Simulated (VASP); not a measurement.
# GaSb (F-43m) in VASP: a series of runs

The runs below take GaSb through single point, relaxation of cell and atoms, with RPBE.

All numbers are computed with VASP 6.6.1; they aren't measurements. Logs are shortened: lines on timing, memory, paths and dates and some standing lists are left out, and cuts for length are marked.

**1. The cell of the first run**

It takes space group F-43m (No. 216, cubic). Conventional cell: a = 6.288 Å, b = 6.288 Å, c = 6.288 Å, α = 90.00°, β = 90.00°, γ = 90.00°. Ga (site symmetry -43m) has 4 Sb at 2.72 Å within 3.6 Å. Sb (site symmetry -43m) has 4 Ga at 2.72 Å within 3.6 Å.

**2. Single point, RPBE**

The input, INCAR:

```
PREC     = Accurate       # precision mode
ENCUT    = 500            # plane-wave cutoff, eV
EDIFF    = 1E-6           # SCF threshold, eV
ISMEAR   = -1             # smearing method
SIGMA    = 0.15           # smearing width, eV
LREAL    = F              # projectors in reciprocal space
LASPH    = T              # aspherical terms in the spheres
NELM     = 120            # most SCF steps
ALGO     = Normal         # electronic algorithm
ISIF     = 2              # what is computed and relaxed
LWAVE    = F              # write WAVECAR
LCHARG   = T              # write CHGCAR
GGA      = RP             # functional
LELF     = T              # ELF
LVHAR    = T            
NBANDS   = 16             # bands
GGA_COMPAT= F
```

The input, KPOINTS:

```
regular mesh
0
Gamma
  10 10 10
```

The input, POSCAR:

```
GaSb
1.0
    0.0000000000      3.1438132620      3.1438132620
    3.1438132620      0.0000000000      3.1438132620
    3.1438132620      3.1438132620      0.0000000000
Ga Sb
1 1
Direct
    0.0000000000      0.0000000000      0.0000000000
    0.2500000000      0.2500000000      0.2500000000
```

Potentials or basis: VASP PAW PBE potentials, release 64 (Ga_d, Sb).

Run with:

```
$ cat potpaw_PBE.64/Ga_d/POTCAR potpaw_PBE.64/Sb/POTCAR > POTCAR
$ mpirun -np 1 vasp_std > vasp.out
```

OUTCAR:

```text
PREC = Accurate
   ENCUT = 500
   EDIFF = 1E-6
   ISMEAR = -1
   LREAL = F
   LASPH = T
   NELM = 120
   ISIF = 2
   GGA = RP

 ion  position               nearest neighbor table
   1  0.000  0.000  0.000-   2 2.72   2 2.72   2 2.72   2 2.72
   2  0.250  0.250  0.250-   1 2.72   1 2.72   1 2.72   1 2.72

  LATTYP: Found a face centered cubic cell.
 ALAT       =     6.2876265240

  Lattice vectors:

 A1 = (   0.0000000000,   3.1438132620,   3.1438132620)
 A2 = (   3.1438132620,   0.0000000000,   3.1438132620)
 A3 = (   3.1438132620,   3.1438132620,   0.0000000000)

Analysis of symmetry for initial positions (statically):
=====================================================================
 Subroutine PRICEL returns:
 Original cell was already a primitive cell.

 Routine SETGRP: Setting up the symmetry group for a
 face centered cubic supercell.

 Subroutine GETGRP returns: Found 24 space group operations
 (whereof 24 operations were pure point group operations)
 out of a pool of 48 trial point group operations.

The static configuration has the point symmetry T_d .

Analysis of symmetry for dynamics (positions and initial velocities):
=====================================================================
 Subroutine PRICEL returns:
 Original cell was already a primitive cell.

 Routine SETGRP: Setting up the symmetry group for a
 face centered cubic supercell.

 Subroutine GETGRP returns: Found 24 space group operations
 (whereof 24 operations were pure point group operations)
 out of a pool of 48 trial point group operations.

The dynamic configuration has the point symmetry T_d .

 Subroutine INISYM returns: Found 24 space group operations
 (whereof 24 operations are pure point group operations),
 and found     1 'primitive' translations

----------------------------------------------------------------------------------------

                                     Primitive cell

  volume of cell :      62.1441

  direct lattice vectors                    reciprocal lattice vectors
     0.000000000  3.143813262  3.143813262    -0.159042525  0.159042525  0.159042525
     3.143813262  0.000000000  3.143813262     0.159042525 -0.159042525  0.159042525
     3.143813262  3.143813262  0.000000000     0.159042525  0.159042525 -0.159042525

  length of vectors
     4.446023353  4.446023353  4.446023353     0.275469734  0.275469734  0.275469734

  position of ions in fractional coordinates (direct lattice)
     0.000000000  0.000000000  0.000000000
     0.250000000  0.250000000  0.250000000

  ion indices of the primitive-cell ions
   primitive index   ion index
                 1           1
                 2           2

----------------------------------------------------------------------------------------

 KPOINTS: regular mesh

Automatic generation of k-mesh.
 Grid dimensions read from file:
 generate k-points for:   10   10   10

 Generating k-lattice:

  Cartesian coordinates                     Fractional coordinates (reciprocal lattice)
    -0.015904253  0.015904253  0.015904253     0.100000000  0.000000000  0.000000000
     0.015904253 -0.015904253  0.015904253     0.000000000  0.100000000  0.000000000
     0.015904253  0.015904253 -0.015904253     0.000000000  0.000000000  0.100000000

  Length of vectors
     0.027546973  0.027546973  0.027546973

  Shift w.r.t. Gamma in fractional coordinates (k-lattice)
     0.000000000  0.000000000  0.000000000

 Subroutine IBZKPT returns following result:
 ===========================================

 Found     47 irreducible k-points:

 Following reciprocal coordinates:
            Coordinates               Weight
  0.000000  0.000000  0.000000      1.000000
  0.100000  0.000000  0.000000      8.000000
  0.200000  0.000000  0.000000      8.000000
  0.300000  0.000000  0.000000      8.000000
  0.400000  0.000000  0.000000      8.000000
  0.500000  0.000000  0.000000      4.000000
[... 16 lines left out ...]
  0.300000  0.300000  0.000000      6.000000
  0.400000  0.300000  0.000000     24.000000
 [... further k-points ...]
   k-points           NKPTS =     47   k-points in BZ     NKDIM =     47   number of bands    NBANDS=     16
   number of dos      NEDOS =    301   number of ions     NIONS =      2
   total plane-waves  NPLWV =  32768
   dimension x,y,z NGX =    32 NGY =   32 NGZ =   32
   dimension x,y,z NGXF=    64 NGYF=   64 NGZF=   64
   ions per type =               1   1
   NGX,Y,Z   is equivalent  to a cutoff of  11.97, 11.97, 11.97 a.u.
   NGXF,Y,Z  is equivalent  to a cutoff of  23.93, 23.93, 23.93 a.u.
 SYSTEM =  unknown system
   PREC   = accura    normal or accurate (medium, high low for compatibility)
   ISTART =      0    job   : 0-new  1-cont  2-samecut
   ICHARG =      2    charge: 1-file 2-atom 10-const
   ISPIN  =      1    spin polarized calculation?
   LNONCOLLINEAR =      F non collinear calculations
   LSORBIT =      F    spin-orbit coupling
   LASPH  =      T    aspherical Exc in radial PAW
   ENCUT  =  500.0 eV  36.75 Ry    6.06 a.u.   8.11  8.11  8.11*2*pi/ulx,y,z
   NELM   =    120;   NELMIN=  2; NELMDL= -5     # of ELM steps
   EDIFF  = 0.1E-05   stopping-criterion for ELM
   LREAL  =      F    real-space projection
   EDIFFG = 0.1E-04   stopping-criterion for IOM
   NSW    =      0    number of steps for IOM
   IBRION =     -1    ionic relax: 0-MD 1-quasi-New 2-CG
   NFREE  =      0    steps in history (QN), initial steepest desc. (CG)
   ISIF   =      2    stress and relaxation
   ISYM   =      2    0-nonsym 1-usesym 2-fastsym
   POTIM  = 0.5000    time-step for ionic-motion
   TEBEG  =    0.0;   TEEND  =   0.0 temperature during run
   PSTRESS=    0.0 pullay stress
   NELECT =      18.0000    total number of electrons
   NUPDOWN=      -1.0000    fix difference up-down
   EMIN   =  10.00;   EMAX   =-10.00  energy-range for DOS
   EFERMI =   0.00;   METHOD = LEGACY
   ISMEAR =    -1;   SIGMA  =   0.15  broadening in eV -4-tet -1-fermi 0-gaus
   EFERMI_NEDOS =   21; number of points for ismear=-14 and -15
   IALGO  =     38    algorithm
   IMIX   =      4    mixing-type and parameters
     AMIX     =   0.40;   BMIX     =  1.00
     AMIX_MAG =   1.60;   BMIX_MAG =  1.00
  volume/ion in A,a.u.               =      31.07       209.68
  Fermi-wavevector in a.u.,A,eV,Ry     =   1.083176  2.046905 15.963303  1.173270
  Thomas-Fermi vector in A             =   2.219235
   LORBIT       =      0    0 simple, 1 ext, 2 COOP (PROOUT), +10 PAW based schemes
   GGA     = RP    functional components
   LHFCALC =     F    Hartree Fock is set to
   AEXX    =    0.0000 exact exchange contribution
   IVDW    =     0    specifies the selected vdW correction
   LEPSILON=     F    determine dielectric tensor
   LRPA    =     F    only Hartree local field effects (RPA)
 non-spin polarized calculation
  energy-cutoff  :      500.00
  volume of cell :       62.14
 maximum number of plane-waves:      1596
   NGX = 17   NGY = 17   NGZ = 17

 number of electron      18.0000010 magnetization

 Free energy of the ion-electron system (eV)
  ---------------------------------------------------
  ext. energy  EPLUGINS =         0.00000000
  ---------------------------------------------------
  free energy    TOTEN  =        -6.71446572 eV

  energy without entropy =       -6.70563670  energy(sigma->0) =       -6.71005121

 E-fermi :   4.3513     XC(G=0):  -8.5557

 val. band max:        4.1765122999   @ k =   0.0000   0.0000   0.0000
 cond. band min:       4.5044143739   @ k =   0.5000   0.0000   0.0000
 fundamental gap:      0.3279020740
 Fermi energy:         4.3513180691

 k-point     1 :       0.0000    0.0000    0.0000
  band No.  band energies     occupation
      1     -10.7163      2.00000
      2     -10.7163      2.00000
      3     -10.7163      2.00000
      4     -10.6782      2.00000
      5     -10.6782      2.00000
      6      -6.7245      2.00000
[... 8 lines left out ...]
     15      12.5894      0.00000
     16      12.5894      0.00000

 k-point     2 :       0.1000    0.0000    0.0000
  band No.  band energies     occupation
      1     -10.7181      2.00000
      2     -10.7154      2.00000
      3     -10.7154      2.00000
      4     -10.6783      2.00000
      5     -10.6783      2.00000
      6      -6.6321      2.00000
[... 8 lines left out ...]
     15      12.0701      0.00000
     16      12.0701      0.00000

 k-point     3 :       0.2000    0.0000    0.0000
  band No.  band energies     occupation
      1     -10.7229      2.00000
      2     -10.7132      2.00000
      3     -10.7132      2.00000
      4     -10.6784      2.00000
      5     -10.6784      2.00000
      6      -6.3644      2.00000
[... 8 lines left out ...]
     15      11.6835      0.00000
     16      11.6835      0.00000

 k-point     4 :       0.3000    0.0000    0.0000
  band No.  band energies     occupation
      1     -10.7289      2.00000
      2     -10.7108      2.00000
      3     -10.7108      2.00000
      4     -10.6783      2.00000
      5     -10.6783      2.00000
      6      -5.9590      2.00000
[... 8 lines left out ...]
     15      11.9443      0.00000
     16      11.9443      0.00000

 k-point     5 :       0.4000    0.0000    0.0000
  band No.  band energies     occupation
      1     -10.7336      2.00000
      2     -10.7090      2.00000
      3     -10.7090      2.00000
      4     -10.6780      2.00000
      5     -10.6780      2.00000
      6      -5.5224      2.00000
[... 8 lines left out ...]
     15      12.8554      0.00000
     16      12.8554      0.00000

 k-point     6 :       0.5000    0.0000    0.0000
  band No.  band energies     occupation
      1     -10.7354      2.00000
      2     -10.7084      2.00000
      3     -10.7084      2.00000
      4     -10.6779      2.00000
      5     -10.6779      2.00000
      6      -5.3069      2.00000
[... 8 lines left out ...]
     15      13.8314      0.00000
     16      13.8356      0.00000
[... 267 lines left out ...]
 k-point    21 :      -0.3000    0.2000    0.0000
  band No.  band energies     occupation
      1     -10.7357      2.00000
      2     -10.7071      2.00000
      3     -10.7069      2.00000
      4     -10.6791      2.00000
      5     -10.6786      2.00000
      6      -5.3870      2.00000
[... 8 lines left out ...]
     15      12.4920      0.00000
     16      14.0555      0.00000

 k-point    22 :      -0.2000    0.2000    0.0000
  band No.  band energies     occupation
      1     -10.7314      2.00000
      2     -10.7098      2.00000
      3     -10.7084      2.00000
      4     -10.6794      2.00000
      5     -10.6780      2.00000
      6      -5.8138      2.00000
[... 8 lines left out ...]
     15      12.8961      0.00000
     16      13.2276      0.00000

 k-point    23 :       0.3000    0.3000    0.0000
  band No.  band energies     occupation
      1     -10.7382      2.00000
      2     -10.7046      2.00000
      3     -10.7046      2.00000
      4     -10.6831      2.00000
      5     -10.6760      2.00000
      6      -5.6704      2.00000
[... 8 lines left out ...]
     15      13.7052      0.00000
     16      14.0341      0.00000

 k-point    24 :       0.4000    0.3000    0.0000
  band No.  band energies     occupation
      1     -10.7420      2.00000
      2     -10.7027      2.00000
      3     -10.7024      2.00000
      4     -10.6839      2.00000
      5     -10.6758      2.00000
      6      -5.2987      2.00000
[... 8 lines left out ...]
     15      14.2422      0.00000
     16      14.4023      0.00000

 [... further k-points ...]

------------------------ aborting loop because EDIFF is reached ----------------------------------------

  FORCE on cell =-STRESS in cart. coord.  units (eV):
  Direction    XX          YY          ZZ          XY          YZ          ZX
  --------------------------------------------------------------------------------------
  -------------------------------------------------------------------------------------
  Total        0.0073378      0.0073378      0.0073378      0.0000000     -0.0000000      0.0000000
  in kB        0.1891794      0.1891794      0.1891794      0.0000000     -0.0000000      0.0000000
  external PRESSURE =       0.1891794 kB  Pullay stress =       0.0000000 kB

 VOLUME and BASIS-vectors are now :
 -----------------------------------------------------------------------------
  energy-cutoff  :      500.00
  volume of cell :       62.14
      direct lattice vectors                 reciprocal lattice vectors
     0.000000000  3.143813262  3.143813262    -0.159042525  0.159042525  0.159042525
     3.143813262  0.000000000  3.143813262     0.159042525 -0.159042525  0.159042525
     3.143813262  3.143813262  0.000000000     0.159042525  0.159042525 -0.159042525

 POSITION                                       TOTAL-FORCE (eV/Angst)
 -----------------------------------------------------------------------------------
      0.00000      0.00000      0.00000         0.000000      0.000000      0.000000
      1.57191      1.57191      1.57191        -0.000000     -0.000000     -0.000000
 -----------------------------------------------------------------------------------
    total drift:                                0.000001      0.000001      0.000001

  FREE ENERGIE OF THE ION-ELECTRON SYSTEM (eV)
  ---------------------------------------------------
  free  energy   TOTEN  =        -6.7144657186 eV

  energy  without entropy=       -6.7056367028  energy(sigma->0) =       -6.71005121
```

It took 39 s on 1 thread of Intel Xeon 8481C, shared host; peak memory 0.2 GiB.

What came out:

```yaml
Free_energy: -6.7145 eV
Pressure: 0.0 GPa
Band_gap_on_the_k_mesh: zero (filled and empty bands touch)
```

Levels at points of the mesh, in eV from the Fermi level:
| k point | band 5 | band 6 | band 7 | band 8 | band 9 | band 10 | band 11 | band 12 | band 13 | band 14 |
| --- | --- | --- | --- | --- | --- | --- | --- | --- | --- | --- |
| (0.00, 0.00, 0.00) | -15.03 | -11.08 | -0.61 | -0.17 | -0.17 | -0.17 | 2.64 | 2.64 | 2.64 | 5.78 |
| (0.50, 0.00, 0.00) | -15.03 | -9.66 | -6.12 | -1.20 | -1.20 | 0.15 | 3.60 | 3.60 | 6.51 | 8.78 |
| (0.50, 0.50, 0.00) | -15.03 | -8.95 | -6.59 | -2.46 | -2.46 | 0.89 | 1.33 | 8.02 | 8.02 | 9.35 |

Caveat: semilocal functionals underestimate gaps, and a narrow one can read as zero; the PAW data sets were made with another functional, which shifts forces and pressure a little; spin-orbit coupling is left out, which moves the levels of the heavy elements.

**3. Relaxation of cell and atoms, RPBE**

This run uses another cell than the first one, of 28.89 Å³/atom.

The input, INCAR:

```
SYSTEM = GaSb
ALGO     = Normal         ! electronic algorithm
EDIFF    = 1E-7           ! SCF threshold, eV
EDIFFG   = -0.002         ! ionic threshold
ENCUT    = 500            ! plane-wave cutoff, eV
GGA      = RP             ! functional
GGA_COMPAT= .False.      
IBRION   = 2              ! ionic algorithm
ISIF     = 3              ! what is computed and relaxed
ISMEAR   = 0              ! smearing method
LASPH    = .True.         ! aspherical terms in the spheres
LCHARG   = .False.        ! write CHGCAR
LREAL    = .False.        ! projectors in reciprocal space
LWAVE    = .False.        ! write WAVECAR
NELM     = 120            ! most SCF steps
NELMIN   = 4            
NSW      = 100            ! ionic steps
PREC     = Accurate       ! precision mode
SIGMA    = 0.01           ! smearing width, eV
```

The input, KPOINTS:

```
k-points
0
Gamma
  8 8 8
  0 0 0
```

The input, POSCAR:

```
GaSb
1.0
    0.0000000000      3.0686043200      3.0686043200
    3.0686043200      0.0000000000      3.0686043200
    3.0686043200      3.0686043200      0.0000000000
Ga Sb
1 1
Direct
    0.0000000000      0.0000000000      0.0000000000
    0.2500000000      0.2500000000      0.2500000000
```

Potentials or basis: VASP PAW PBE potentials, release 64 (Ga_d, Sb).

Run with:

```
$ cat potpaw_PBE.64/Ga_d/POTCAR potpaw_PBE.64/Sb/POTCAR > POTCAR
$ mpirun -np 1 vasp_std > vasp.out
```

Run time: 40 s. Hardware: 1 thread of Intel Xeon 8481C, shared host; peak memory 0.2 GiB.

Results (log left out):

| Item | Value |
| --- | --- |
| Free energy | -6.7062 eV |
| Relaxed volume | 31.05 Å³/atom |
| Relaxed cell | a = 4.445 Å, b = 4.445 Å, c = 4.445 Å, α = 60.00°, β = 60.00°, γ = 60.00° |
| Space group after relaxing (to 0.1 Å) | F-43m (No. 216) |
| Energy gained by relaxing | 21.5 meV/atom |
| Ionic steps | 3 |
| Pressure after relaxing | 0.0 GPa |
| Band gap on the k mesh | zero (filled and empty bands touch) |

Step by step:
```
step  energy change (eV)  largest force (eV/Å)  pressure (GPa)  volume (Å³)
   1              0.0000                0.0000            3.39        57.79
   2             -0.0412                0.0000           -0.60        63.05
   3             -0.0431                0.0000            0.00        62.09
```

Final structure:
```
CELL_PARAMETERS angstrom
0.00000 3.14294 3.14294
3.14294 0.00000 3.14294
3.14294 3.14294 0.00000
ATOMIC_POSITIONS crystal
Ga 0.00000 0.00000 0.00000
Sb 0.25000 0.25000 0.25000
```

Levels at points of the mesh, in eV from the Fermi level:
```csv
k point,band 7,band 8,band 9,band 10,band 11,band 12
"(0.00, 0.00, 0.00)",-0.43,0.00,0.00,0.00,2.81,2.81
"(0.50, 0.00, 0.00)",-5.95,-1.03,-1.03,0.33,3.77,3.77
"(0.50, 0.50, 0.00)",-6.42,-2.30,-2.30,1.06,1.50,8.19
```

Caveat: semilocal functionals underestimate gaps, and a narrow one can read as zero; the PAW data sets were made with another functional, which shifts forces and pressure a little; spin-orbit coupling is left out, which moves the levels of the heavy elements.

The gap in the log of VASP goes by the Fermi energy; the results here count the filled bands.